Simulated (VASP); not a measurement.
Here is a VASP 6.6.1 calculation.

The input INCAR:

```
SYSTEM = Fe
PREC = Accurate ; ENCUT = 600
EDIFF = 1E-7 ; ISMEAR = 0
SIGMA = 0.1 ; LREAL = .FALSE.
LASPH = .TRUE. ; NELM = 200
ALGO = Normal ; ISIF = 3
LWAVE = .FALSE. ; LCHARG = .FALSE.
ISPIN = 2 ; MAGMOM = 2.66
LORBIT = 11 ; LMAXMIX = 4
GGA = PE ; IVDW = 12
IBRION = 2 ; NSW = 100
EDIFFG = -0.05 ; GGA_COMPAT = .FALSE.
NELMIN = 4
```

The input KPOINTS:

```
regular mesh
0
G
  10 10 10
  0 0 0
```

Contents of POSCAR:

```
Fe
1.0
   -1.4430000000      1.4430000000      1.4430000000
    1.4430000000     -1.4430000000      1.4430000000
    1.4430000000      1.4430000000     -1.4430000000
Fe
1
Direct
    0.0000000000      0.0000000000      0.0000000000
```

Potentials or basis: VASP PAW PBE potentials, release 64 (Fe).

Run with:

```console
$ cat potpaw_PBE.64/Fe/POTCAR > POTCAR
$ mpirun -np 1 vasp_std > vasp.out
```

(1) What does it give for the relaxed cell?

(2) Predict the dispersion energy per atom.

(3) Estimate the space group after relaxing (to 0.1 Å).

(4) What does it give for the relaxed volume?

## Answers

(1) a = 2.430 Å, b = 2.430 Å, c = 2.430 Å, α = 109.47°, β = 109.47°, γ = 109.47°.

(2) -0.368 eV.

(3) Im-3m (No. 229).

(4) 11.04 Å³/atom.

The PBE+D3(BJ) cell relaxation behind this took 55 s of wall time on one MPI rank of Intel Xeon 8481C. The host was shared, so the time is rough.
